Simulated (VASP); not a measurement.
# WC (Fmmm) in VASP: notebook

The runs below take WC through single point, with PBE.

Program: VASP 6.6.1. These are calculated values, not measurements. Logs are shortened: lines on timing, memory, paths and dates and some standing lists are left out, and cuts for length are marked.

**1. The cell of the first run**

It takes space group Fmmm (No. 69, orthorhombic). The conventional cell has a = 5.186 Å, b = 9.215 Å, c = 10.909 Å, α = 90.00°, β = 90.00°, γ = 90.00°. Within 3.1 Å of W (site symmetry 2) lie 4 C at 2.16 to 3.04 Å and 4 W at 2.46 to 3.00 Å. Within 2.0 Å of C (site symmetry m) lie 2 C at 1.48 to 1.52 Å.

The cell was generated, and may not be a known phase.

**2. Single point, PBE**

Input file INCAR:

```
SYSTEM = WC
PREC = Accurate
ENCUT = 520
EDIFF = 1E-7
ISMEAR = 0
SIGMA = 0.1
LREAL = .FALSE.
LASPH = .TRUE.
NELM = 100
ALGO = Normal
ISIF = 2
LWAVE = .FALSE.
LCHARG = .TRUE.
GGA = PE
LELF = .TRUE.
LVHAR = .TRUE.
NBANDS = 46
```

Input file KPOINTS:

```
Automatic mesh
0
G
  10 10 10
  0 0 0
```

Input file POSCAR:

```
WC
1.0
    0.0000000000      4.6076746657      5.4546128882
    2.5930422702      0.0000000000      5.4546128882
    2.5930422702      4.6076746657      0.0000000000
W C
4 4
Direct
    0.8625489417      0.8625489417      0.6374510583
    0.3625489417      0.3625489417      0.1374510583
    0.6374510583      0.6374510583      0.8625489417
    0.1374510583      0.1374510583      0.3625489417
    0.8501609028      0.0108988729      0.9891011271
    0.9891011271      0.1498390972      0.8501609028
    0.0108988729      0.8501609028      0.1498390972
    0.1498390972      0.9891011271      0.0108988729
```

Potentials or basis: VASP PAW PBE potentials, release 64 (W_sv, C).

The run is started by

```
$ cat potpaw_PBE.64/W_sv/POTCAR potpaw_PBE.64/C/POTCAR > POTCAR
$ mpirun -np 1 vasp_std > vasp.out
```

OUTCAR:

```text
SYSTEM = WC
   PREC = Accurate
   ENCUT = 520
   EDIFF = 1E-7
   ISMEAR = 0
   LREAL = .FALSE.
   LASPH = .TRUE.
   NELM = 100
   ISIF = 2
   GGA = PE

 ion  position               nearest neighbor table
   1  0.863  0.863  0.637-   5 2.16   7 2.16   3 2.46   2 2.59   2 2.59   4 3.00
   2  0.363  0.363  0.137-   5 2.16   7 2.16   4 2.46   1 2.59   1 2.59   3 3.00
   3  0.637  0.637  0.863-   6 2.16   8 2.16   1 2.46   4 2.59   4 2.59   2 3.00
   4  0.137  0.137  0.363-   6 2.16   8 2.16   2 2.46   3 2.59   3 2.59   1 3.00
   5  0.850  0.011  0.989-   7 1.48   6 1.52   1 2.16   2 2.16
   6  0.989  0.150  0.850-   8 1.48   5 1.52   3 2.16   4 2.16
   7  0.011  0.850  0.150-   5 1.48   8 1.52   1 2.16   2 2.16
   8  0.150  0.989  0.011-   6 1.48   7 1.52   3 2.16   4 2.16

  LATTYP: Found a face centered orthorhombic cell.
 ALAT       =     5.1860845404
 B/A-ratio  =     1.7769377378
 C/A-ratio  =     2.1035572582

  Lattice vectors:

 A1 = (   0.0000000000,   4.6076746657,   5.4546128882)
 A2 = (   2.5930422702,   0.0000000000,   5.4546128882)
 A3 = (   2.5930422702,   4.6076746657,   0.0000000000)

Analysis of symmetry for initial positions (statically):
=====================================================================
 Subroutine PRICEL returns:
 Original cell was already a primitive cell.

 Routine SETGRP: Setting up the symmetry group for a
 face centered orthorhombic supercell.

 Subroutine GETGRP returns: Found  8 space group operations
 (whereof  8 operations were pure point group operations)
 out of a pool of  8 trial point group operations.

The static configuration has the point symmetry D_2h.

Analysis of symmetry for dynamics (positions and initial velocities):
=====================================================================
 Subroutine PRICEL returns:
 Original cell was already a primitive cell.

 Routine SETGRP: Setting up the symmetry group for a
 face centered orthorhombic supercell.

 Subroutine GETGRP returns: Found  8 space group operations
 (whereof  8 operations were pure point group operations)
 out of a pool of  8 trial point group operations.

The dynamic configuration has the point symmetry D_2h.

 Subroutine INISYM returns: Found  8 space group operations
 (whereof  8 operations are pure point group operations),
 and found     1 'primitive' translations

----------------------------------------------------------------------------------------

                                     Primitive cell

  volume of cell :     130.3423

  direct lattice vectors                    reciprocal lattice vectors
     0.000000000  4.607674666  5.454612888    -0.192823698  0.108514606  0.091665533
     2.593042270  0.000000000  5.454612888     0.192823698 -0.108514606  0.091665533
     2.593042270  4.607674666  0.000000000     0.192823698  0.108514606 -0.091665533

  length of vectors
     7.140270834  6.039591872  5.287204747     0.239497324  0.239497324  0.239497324

  position of ions in fractional coordinates (direct lattice)
     0.862548942  0.862548942  0.637451058
     0.362548942  0.362548942  0.137451058
     0.637451058  0.637451058  0.862548942
     0.137451058  0.137451058  0.362548942
     0.850160903  0.010898873  0.989101127
     0.989101127  0.149839097  0.850160903
     0.010898873  0.850160903  0.149839097
     0.149839097  0.989101127  0.010898873

  ion indices of the primitive-cell ions
   primitive index   ion index
                 1           1
                 2           2
                 3           3
                 4           4
                 5           5
                 6           6
                 7           7
                 8           8

----------------------------------------------------------------------------------------

 KPOINTS: Automatic mesh

Automatic generation of k-mesh.
 Grid dimensions read from file:
 generate k-points for:   10   10   10

 Generating k-lattice:

  Cartesian coordinates                     Fractional coordinates (reciprocal lattice)
    -0.019282370  0.010851461  0.009166553     0.100000000 -0.000000000  0.000000000
     0.019282370 -0.010851461  0.009166553    -0.000000000  0.100000000  0.000000000
     0.019282370  0.010851461 -0.009166553     0.000000000  0.000000000  0.100000000

  Length of vectors
     0.023949732  0.023949732  0.023949732

  Shift w.r.t. Gamma in fractional coordinates (k-lattice)
     0.000000000  0.000000000  0.000000000

 Subroutine IBZKPT returns following result:
 ===========================================

 Found    171 irreducible k-points:

 Following reciprocal coordinates:
            Coordinates               Weight
  0.000000  0.000000  0.000000      1.000000
  0.100000 -0.000000 -0.000000      8.000000
  0.200000 -0.000000 -0.000000      8.000000
  0.300000  0.000000  0.000000      8.000000
  0.400000 -0.000000  0.000000      8.000000
  0.500000 -0.000000  0.000000      4.000000
[... 16 lines left out ...]
  0.300000  0.300000  0.000000      2.000000
  0.400000  0.300000  0.000000      8.000000
 [... further k-points ...]
   k-points           NKPTS =    171   k-points in BZ     NKDIM =    171   number of bands    NBANDS=     46
   number of dos      NEDOS =    301   number of ions     NIONS =      8
   total plane-waves  NPLWV = 103680
   dimension x,y,z NGX =    54 NGY =   48 NGZ =   40
   dimension x,y,z NGXF=   108 NGYF=   96 NGZF=   80
   ions per type =               4   4
   NGX,Y,Z   is equivalent  to a cutoff of  12.57, 13.21, 12.58 a.u.
   NGXF,Y,Z  is equivalent  to a cutoff of  25.15, 26.42, 25.15 a.u.
 SYSTEM =  WC
   PREC   = accura    normal or accurate (medium, high low for compatibility)
   ISTART =      0    job   : 0-new  1-cont  2-samecut
   ICHARG =      2    charge: 1-file 2-atom 10-const
   ISPIN  =      1    spin polarized calculation?
   LNONCOLLINEAR =      F non collinear calculations
   LSORBIT =      F    spin-orbit coupling
   LASPH  =      T    aspherical Exc in radial PAW
   ENCUT  =  520.0 eV  38.22 Ry    6.18 a.u.  13.28 11.23  9.83*2*pi/ulx,y,z
   NELM   =    100;   NELMIN=  2; NELMDL= -5     # of ELM steps
   EDIFF  = 0.1E-06   stopping-criterion for ELM
   LREAL  =      F    real-space projection
   EDIFFG = 0.1E-05   stopping-criterion for IOM
   NSW    =      0    number of steps for IOM
   IBRION =     -1    ionic relax: 0-MD 1-quasi-New 2-CG
   NFREE  =      0    steps in history (QN), initial steepest desc. (CG)
   ISIF   =      2    stress and relaxation
   ISYM   =      2    0-nonsym 1-usesym 2-fastsym
   POTIM  = 0.5000    time-step for ionic-motion
   TEBEG  =    0.0;   TEEND  =   0.0 temperature during run
   PSTRESS=    0.0 pullay stress
   NELECT =      72.0000    total number of electrons
   NUPDOWN=      -1.0000    fix difference up-down
   EMIN   =  10.00;   EMAX   =-10.00  energy-range for DOS
   EFERMI =   0.00;   METHOD = LEGACY
   ISMEAR =     0;   SIGMA  =   0.10  broadening in eV -4-tet -1-fermi 0-gaus
   EFERMI_NEDOS =   21; number of points for ismear=-14 and -15
   IALGO  =     38    algorithm
   IMIX   =      4    mixing-type and parameters
     AMIX     =   0.40;   BMIX     =  1.00
     AMIX_MAG =   1.60;   BMIX_MAG =  1.00
  volume/ion in A,a.u.               =      16.29       109.95
  Fermi-wavevector in a.u.,A,eV,Ry     =   1.343251  2.538377 24.549313  1.804324
  Thomas-Fermi vector in A             =   2.471340
   LORBIT       =      0    0 simple, 1 ext, 2 COOP (PROOUT), +10 PAW based schemes
   GGA     = PE    functional components
   LHFCALC =     F    Hartree Fock is set to
   AEXX    =    0.0000 exact exchange contribution
   IVDW    =     0    specifies the selected vdW correction
   LEPSILON=     F    determine dielectric tensor
   LRPA    =     F    only Hartree local field effects (RPA)
 non-spin polarized calculation
 Gauss-broadening in eV      SIGMA  =   0.10
  energy-cutoff  :      520.00
  volume of cell :      130.34
 maximum number of plane-waves:      3537
 NGX is ok and might be reduce to    54
   NGX = 27   NGY = 23   NGZ = 19

 number of electron      72.0000001 magnetization

 Free energy of the ion-electron system (eV)
  ---------------------------------------------------
  ext. energy  EPLUGINS =         0.00000000
  ---------------------------------------------------
  free energy    TOTEN  =       -76.31744699 eV

  energy without entropy =      -76.28580870  energy(sigma->0) =      -76.30162785

 E-fermi :   5.3449     XC(G=0): -10.7343

 val. band max:        5.3444799351   @ k =   0.4000  -0.4000   0.2000
 cond. band min:       5.3489981664   @ k =   0.4000   0.2000   0.1000
 fundamental gap:      0.0045182313
 Fermi energy:         5.3449205924

 k-point     1 :       0.0000    0.0000    0.0000
  band No.  band energies     occupation
      1     -68.3693      2.00000
      2     -68.2535      2.00000
      3     -68.2431      2.00000
      4     -68.1475      2.00000
      5     -33.3701      2.00000
      6     -33.2433      2.00000
[... 38 lines left out ...]
     45       8.6600      0.00000
     46      10.7095      0.00000

 k-point     2 :       0.1000   -0.0000   -0.0000
  band No.  band energies     occupation
      1     -68.3663      2.00000
      2     -68.2510      2.00000
      3     -68.2462      2.00000
      4     -68.1501      2.00000
      5     -33.3381      2.00000
      6     -33.2306      2.00000
[... 38 lines left out ...]
     45       8.5412      0.00000
     46      10.1790      0.00000

 k-point     3 :       0.2000   -0.0000   -0.0000
  band No.  band energies     occupation
      1     -68.3574      2.00000
      2     -68.2552      2.00000
      3     -68.2435      2.00000
      4     -68.1576      2.00000
      5     -33.2445      2.00000
      6     -33.2058      2.00000
[... 1018 lines left out ...]
     45       9.5514      0.00000
     46       9.9244      0.00000

 k-point    24 :       0.4000    0.3000    0.0000
  band No.  band energies     occupation
      1     -68.3593      2.00000
      2     -68.2581      2.00000
      3     -68.2530      2.00000
      4     -68.1430      2.00000
      5     -33.3589      2.00000
      6     -33.1889      2.00000
[... 38 lines left out ...]
     45       9.4888      0.00000
     46       9.5778      0.00000

 [... further k-points ...]

------------------------ aborting loop because EDIFF is reached ----------------------------------------

  FORCE on cell =-STRESS in cart. coord.  units (eV):
  Direction    XX          YY          ZZ          XY          YZ          ZX
  --------------------------------------------------------------------------------------
  -------------------------------------------------------------------------------------
  Total        0.4812543      0.2852121      0.5659665     -0.0000000      0.0000000      0.0000000
  in kB        5.9156141      3.5058490      6.9569039     -0.0000000      0.0000000      0.0000000
  external PRESSURE =       5.4594557 kB  Pullay stress =       0.0000000 kB

 VOLUME and BASIS-vectors are now :
 -----------------------------------------------------------------------------
  energy-cutoff  :      520.00
  volume of cell :      130.34
      direct lattice vectors                 reciprocal lattice vectors
     0.000000000  4.607674666  5.454612888    -0.192823698  0.108514606  0.091665533
     2.593042270  0.000000000  5.454612888     0.192823698 -0.108514606  0.091665533
     2.593042270  4.607674666  0.000000000     0.192823698  0.108514606 -0.091665533

 POSITION                                       TOTAL-FORCE (eV/Angst)
 -----------------------------------------------------------------------------------
      3.88956      6.91151      9.40974         0.000000     -0.000000      0.053836
      1.29652      2.30384      3.95513         0.000000      0.000000      0.053836
      3.88956      6.91151      6.95410         0.000000     -0.000000     -0.053836
      1.29652      2.30384      1.49948         0.000000      0.000000     -0.053836
      2.59304      8.47472      4.69675         0.000000     -0.010951     -0.042809
      2.59304      8.47472      6.21248         0.000000     -0.010951      0.042809
      2.59304      0.74063      4.69675         0.000000      0.010951     -0.042809
      2.59304      0.74063      6.21248         0.000000      0.010951      0.042809
 -----------------------------------------------------------------------------------
    total drift:                               -0.000000     -0.000000     -0.000000

  FREE ENERGIE OF THE ION-ELECTRON SYSTEM (eV)
  ---------------------------------------------------
  free  energy   TOTEN  =       -76.3174469858 eV

  energy  without entropy=      -76.2858087048  energy(sigma->0) =      -76.30162785
```

It took 25 min on 1 thread of Intel Xeon Platinum 8259CL at 2.50GHz (Skylake/Cascade Lake), shared host; peak memory 0.84 GiB.

What came out:

```yaml
Free_energy: -76.3174 eV
Pressure: 0.5 GPa
Largest_force: 0.054 eV/Å
Band_gap_on_the_k_mesh: zero (bands 36 and 37 overlap by 0.79 eV)
```

Forces in eV/Å, atoms in the order of the input:
```
W    0.000  0.000  0.054
W    0.000  0.000  0.054
W    0.000  0.000 -0.054
W    0.000  0.000 -0.054
C    0.000 -0.011 -0.043
C    0.000 -0.011  0.043
C    0.000  0.011 -0.043
C    0.000  0.011  0.043
```

Stress tensor (GPa, compression positive):
```
0.59 0.00 0.00
0.00 0.35 0.00
0.00 0.00 0.70
```

Caveat: spin-orbit coupling is left out, which moves the levels of the heavy elements.

**3. Single point, PBE**

Input file INCAR:

```
ALGO = Normal
EDIFF = 1E-6
ENCUT = 520
GGA = PE
ISIF = 2
ISMEAR = 0
LASPH = True
LCHARG = True
LELF = True
LREAL = False
LVHAR = True
LWAVE = False
NBANDS = 46
NELM = 100
PREC = Accurate
SIGMA = 0.1
```

Input file KPOINTS:

```
k-points
0
Gamma
  4 4 4
```

Input file POSCAR:

```
WC
1.0
    0.0000000000      5.4308294561      4.6268187240
    2.5933505954      0.0000000000      4.6268187240
    2.5933505954      5.4308294561      0.0000000000
W C
4 4
Direct
    0.1366126746      0.3633873254      0.1366126746
    0.6366126746      0.8633873254      0.6366126746
    0.3633873254      0.1366126746      0.3633873254
    0.8633873254      0.6366126746      0.8633873254
    0.1501731641      0.0099435727      0.9900564273
    0.0099435727      0.1501731641      0.8498268359
    0.9900564273      0.8498268359      0.1501731641
    0.8498268359      0.9900564273      0.0099435727
```

Potentials or basis: VASP PAW PBE potentials, release 64 (W_sv, C).

The run is started by

```
$ cat potpaw_PBE.64/W_sv/POTCAR potpaw_PBE.64/C/POTCAR > POTCAR
$ mpirun -np 1 vasp_std > vasp.out
```

It took 2.8 min on 1 thread of Intel Xeon Platinum 8259CL at 2.50GHz (Skylake/Cascade Lake), shared host; peak memory 0.34 GiB.

It converged, with:

| Property | Result |
| --- | --- |
| Free energy | -76.1901 eV |
| Pressure | 0.5 GPa |
| Largest force | 0.065 eV/Å |
| Band gap on the k mesh | zero (bands 36 and 37 overlap by 0.43 eV) |

Forces in eV/Å, atoms in the order of the input:
```
W    0.000 -0.060  0.000
W    0.000 -0.060  0.000
W    0.000  0.060  0.000
W    0.000  0.060  0.000
C    0.000  0.065 -0.003
C    0.000 -0.065 -0.003
C    0.000  0.065  0.003
C    0.000 -0.065  0.003
```

Stress tensor (GPa, compression positive):
```
0.28 0.00 0.00
0.00 0.82 0.00
0.00 0.00 0.29
```

Levels at points of the mesh, in eV from the Fermi level:
| k point | band 32 | band 33 | band 34 | band 35 | band 36 | band 37 | band 38 | band 39 | band 40 | band 41 |
| --- | --- | --- | --- | --- | --- | --- | --- | --- | --- | --- |
| (0.00, 0.00, 0.00) | -1.04 | -1.03 | -0.48 | -0.28 | -0.23 | -0.12 | 0.51 | 1.18 | 1.78 | 2.05 |
| (0.50, 0.00, 0.00) | -1.38 | -0.97 | -0.79 | -0.77 | 0.08 | 0.09 | 0.32 | 0.65 | 0.76 | 1.58 |
| (0.50, 0.50, 0.00) | -1.29 | -1.05 | -0.42 | -0.25 | -0.22 | -0.03 | 1.02 | 1.82 | 2.69 | 2.75 |
| (0.50, 0.00, 0.50) | -1.37 | -0.83 | -0.63 | -0.57 | -0.26 | -0.06 | 0.45 | 1.05 | 1.17 | 2.56 |
| (0.00, 0.50, 0.50) | -1.79 | -1.44 | -0.59 | -0.51 | -0.02 | 0.20 | 1.54 | 1.75 | 1.77 | 2.11 |

Caveat: the k points lie up to 0.38 Å⁻¹ apart; spin-orbit coupling is left out, which moves the levels of the heavy elements.
